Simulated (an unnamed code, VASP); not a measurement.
**Two plane-wave programs on Al9H**

Contents of INCAR:

```
SYSTEM = Al9H
PREC = Accurate
ENCUT = 520
EDIFF = 1E-7
ISMEAR = 0
SIGMA = 0.1
LREAL = Auto
LASPH = .True.
NELM = 60
ALGO = Normal
ISIF = 2
LWAVE = .False.
LCHARG = .False.
LDIPOL = .True.
IDIPOL = 3
DIPOL = 0.5 0.5 0.294
GGA = PE
NBANDS = 44
```

Contents of KPOINTS:

```
regular mesh
0
Gamma
  5 3 1
  0 0 0
```

File POSCAR:

```
Al9H
1.0
    5.7070863106      0.0000000000      0.0000000000
   -1.4267715776      9.7014842380      0.0000000000
    0.0000000000      0.0000000000     22.7903703519
Al H
18 2
Direct
    0.2662216041      0.0648864163      0.1755127248
    0.7662216041      0.0648864163      0.1755127248
    0.3354806058      0.3419224231      0.2192029854
    0.8354806058      0.3419224231      0.2192029854
    0.1493324061      0.5973296244      0.2279410375
    0.6493324061      0.5973296244      0.2279410375
    0.4631842064      0.8527368258      0.2366790896
    0.9631842065      0.8527368258      0.2366790896
    0.0319772093      0.1277109169      0.2808262502
    0.5319772093      0.1277109169      0.2808262502
    0.0997917601      0.4042231294      0.3301071124
    0.5997917601      0.4042231294      0.3301071124
    0.4144000537      0.6596656514      0.3369822081
    0.9144000537      0.6596656514      0.3369822081
    0.2263076916      0.9110819252      0.3449259130
    0.7263076916      0.9110819252      0.3449259130
    0.2962427243      0.1814072004      0.3857054631
    0.7962427243      0.1814072004      0.3857054631
    0.6062643800      0.3303515454      0.4054506447
    0.6062643800      0.5189126719      0.4054506447
```

Input for the unnamed code:

```yaml
crystal:
  lattice:
    - [5.7070863106, 0.0, 0.0]
    - [-1.4267715776, 9.701484238, 0.0]
    - [0.0, 0.0, 22.7903703519]
  atoms:
    - { symbol: Al, position: [0.2662216041, 0.0648864163, 0.1755127248] }
    - { symbol: Al, position: [0.7662216041, 0.0648864163, 0.1755127248] }
    - { symbol: Al, position: [0.3354806058, 0.3419224231, 0.2192029854] }
    - { symbol: Al, position: [0.8354806058, 0.3419224231, 0.2192029854] }
    - { symbol: Al, position: [0.1493324061, 0.5973296244, 0.2279410375] }
    - { symbol: Al, position: [0.6493324061, 0.5973296244, 0.2279410375] }
    - { symbol: Al, position: [0.4631842064, 0.8527368258, 0.2366790896] }
    - { symbol: Al, position: [0.9631842065, 0.8527368258, 0.2366790896] }
    - { symbol: Al, position: [0.0319772093, 0.1277109169, 0.2808262502] }
    - { symbol: Al, position: [0.5319772093, 0.1277109169, 0.2808262502] }
    - { symbol: Al, position: [0.0997917601, 0.4042231294, 0.3301071124] }
    - { symbol: Al, position: [0.5997917601, 0.4042231294, 0.3301071124] }
    - { symbol: Al, position: [0.4144000537, 0.6596656514, 0.3369822081] }
    - { symbol: Al, position: [0.9144000537, 0.6596656514, 0.3369822081] }
    - { symbol: Al, position: [0.2263076916, 0.9110819252, 0.344925913] }
    - { symbol: Al, position: [0.7263076916, 0.9110819252, 0.344925913] }
    - { symbol: Al, position: [0.2962427243, 0.1814072004, 0.3857054631] }
    - { symbol: Al, position: [0.7962427243, 0.1814072004, 0.3857054631] }
    - { symbol: H, position: [0.60626438, 0.3303515454, 0.4054506447] }
    - { symbol: H, position: [0.60626438, 0.5189126719, 0.4054506447] }
basis:
  ecutwfc: 420
kpoints:
  mp_grid: { grid: [5, 3, 1] }
hamiltonian:
  xc: pbe
  pseudopotentials: { kind: paw, paw: { folder: soft_1 } }
scf:
  occupations: { method: gaussian, width: 0.1 }
output:
  forces: true
  eigenvalues: true
efield:
  axis: 3
  dipole_correction: true
  ramp_width: 0.04
```

Alike in both runs: task single point; functional PBE; k mesh 5 × 3 × 1; occupations gaussian, width 0.1 eV; no spin polarisation.

|  | VASP | unnamed code |
| --- | --- | --- |
| version | VASP 6.6.1 | unnamed code |
| potentials or method | VASP PAW PBE potentials, release 64 (Al, H) | scalar-relativistic, plane waves, PAW |
| plane-wave cutoff (eV) | 520 | 420 |
| valence electrons in the cell | 56 | 56 |

```tsv
	VASP	unnamed code	unnamed code less VASP
gap on the k mesh at the Fermi level (eV)	none	none	-
rms of the force components (eV/Å)	0.223	0.223	+0.0001
```

Atom by atom the forces differ by 0.001 eV/Å (rms over components). A gap of «none» marks a metal or a gap that the smearing closes.

Run times:

- unnamed code: 75 s of wall time on 1 thread of an Arm Neoverse V1, started by `dft run input.yaml --threads 1 --pin off --max-ram 3072MiB --backend cpu --events-out ev --progress --plain --runs-dir out`.

Each run was timed once on a shared host, so it is rough. A time includes anything else that the run computed. The unnamed code was a development build. These times show the scale of the cost.
